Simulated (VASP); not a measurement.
## InAs: single point with PBEsol

The system is InAs.

```
CELL_PARAMETERS angstrom
0.00000 6.03600 6.03600
3.01800 0.00000 3.01800
3.01800 3.01800 0.00000
ATOMIC_POSITIONS crystal
In 0.00000 0.00000 0.00000
In 0.50000 0.00000 0.00000
As 0.12500 0.25000 0.25000
As 0.62500 0.25000 0.25000
```

```
Program             : VASP 6.6.1
Task                : single point
Functional          : PBEsol
Potentials or basis : VASP PAW PBE potentials, release 64 (In_d, As)
Cutoff              : 500 eV
k mesh              : 2 × 4 × 4
Occupations         : gaussian, width 0.01 eV
Spin                : no spin polarisation
```

The pressure is 2.2 GPa and the band gap on the k mesh is zero (filled and empty bands touch).

Levels at points of the mesh, in eV from the Fermi level:
```
           k point  band 15  band 16  band 17  band 18  band 19  band 20  band 21  band 22
(0.00, 0.00, 0.00)    -1.01    -0.27     0.00     0.00     0.00     0.86     3.82     3.82
(0.50, 0.00, 0.00)    -0.59    -0.59    -0.59    -0.59     1.16     1.16     4.55     4.55
(0.00, 0.50, 0.00)    -2.38    -2.38    -1.01    -1.01     0.86     1.40     1.96     4.59
(0.50, 0.50, 0.00)    -2.81    -2.81    -1.80    -1.80     2.17     2.17     4.17     4.17
```

Wall time 48 s on 1 thread of Intel Xeon 8259CL, with other jobs on the host, peak memory 0.24 GiB.

Caveat: the k points lie up to 0.45 Å⁻¹ apart; semilocal functionals underestimate gaps, and a narrow one can read as zero; the PAW data sets were made with another functional, which shifts forces and pressure a little; spin-orbit coupling is left out, which moves the levels of the heavy elements.
